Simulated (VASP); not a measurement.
A run of VASP 6.6.1:

The input INCAR:

```
PREC     = Accurate       # precision mode
ENCUT    = 520            # plane-wave cutoff, eV
EDIFF    = 1E-6           # SCF threshold, eV
ISMEAR   = 0              # smearing method
SIGMA    = 0.01           # smearing width, eV
LREAL    = F              # projectors in reciprocal space
LASPH    = T              # aspherical terms in the spheres
NELM     = 60             # most SCF steps
ALGO     = Normal         # electronic algorithm
ISIF     = 2              # what is computed and relaxed
LWAVE    = F              # write WAVECAR
LCHARG   = F              # write CHGCAR
GGA      = PE             # functional
NBANDS   = 29             # bands
```

File KPOINTS:

```
regular mesh
0
Gamma
  4 4 4
```

POSCAR

```
NaSnBr3
1.0
    5.7981200091      0.0000000000      0.0000000000
    0.0000000000      5.7981200091      0.0000000000
    0.0000000000      0.0000000000      5.7981200091
Na Sn Br
1 1 3
Direct
    0.0000000000      0.0000000000      0.0000000000
    0.5000000000      0.5000000000      0.5000000000
    0.5000000000      0.5000000000      0.0000000000
    0.5000000000      0.0000000000      0.5000000000
    0.0000000000      0.5000000000      0.5000000000
```

Potentials or basis: VASP PAW PBE potentials, release 64 (Na_pv, Sn_d, Br).

Command:

```sh
$ cat potpaw_PBE.64/Na_pv/POTCAR potpaw_PBE.64/Sn_d/POTCAR potpaw_PBE.64/Br/POTCAR > POTCAR
$ mpirun -np 1 vasp_std > vasp.out
```

Hardware: 1 thread of Intel(R) Xeon(R) Processor (Emerald Rapids) (shared host).

Problem. How long does it take, and how much memory?

Solution. Run time: 58 s on 1 thread of Intel(R) Xeon(R) Processor (Emerald Rapids), on a shared host, peak memory 0.34 GiB. Counts: scf iterations 14, k points 10.
